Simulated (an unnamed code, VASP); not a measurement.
**Two plane-wave programs on LiZn12**

```
CELL_PARAMETERS angstrom
5.32000 0.00000 0.00000
-3.99000 6.91088 0.00000
0.00000 0.00000 4.93696
ATOMIC_POSITIONS crystal
Zn 0.89461 0.07749 0.12022
Zn 0.14660 0.16770 0.56973
Zn 0.99692 0.38398 0.90775
Zn 0.19604 0.62198 0.52302
Zn 0.76755 0.56030 0.17787
Zn 0.29546 0.93105 0.29485
Zn 0.56997 0.99902 0.73045
Zn 0.75842 0.28710 0.42523
Zn 0.42834 0.22004 0.00462
Zn 0.58150 0.50119 0.68532
Zn 0.44414 0.70668 0.01270
Zn 0.74508 0.81077 0.44205
Li 0.02751 0.84709 0.85154
```

Alike in both runs: functional PBEsol; k mesh 3 × 2 × 3; occupations fermi-dirac, width 0.05 eV; no spin polarisation.

The unnamed code relaxed the structure, and its values are those at the end. VASP's run is a single point on that final structure, the one shown.

|  | VASP | unnamed code |
| --- | --- | --- |
| version | VASP 6.6.1 | unnamed code |
| potentials or method | VASP PAW PBE potentials, release 64 (Zn, Li_sv), cutoff 520 eV | scalar-relativistic, plane waves, PAW |
| valence electrons in the cell | 147 | 147 |

|  | VASP | unnamed code | unnamed code less VASP |
| --- | --- | --- | --- |
| rms of the force components (eV/Å) | 0.016 | 0.015 | -0.0014 |

VASP's potentials were made for PBE, not for PBEsol. With one functional, cell and mesh, what is left measures potentials, basis and numerics.

The k mesh is coarse, so the values compare programs but aren't converged. Noted on VASP's run: the cutoff is under 1.25 times that of the potentials, so the pressure is a little rough.

Cost of the runs:

|  | unnamed code | VASP |
| --- | --- | --- |
| wall time | 56 s | not given |
| run on | 2 threads | 1 core |
| processor | AMD EPYC 9R45 (Zen 5) | AMD EPYC 9R45 (Zen 5) |
| launch command | `dft run input.yaml --threads 2 --pin off --max-ram 5120MiB --backend cpu --events-out ev --progress --plain --runs-dir out` | `mpirun -np 1 vasp_std > vasp.out` |

Each time is that of a single run on a host shared with other jobs, which can slow it. The unnamed code's time covers its whole relaxation, of 19 steps. The unnamed code was a development build.
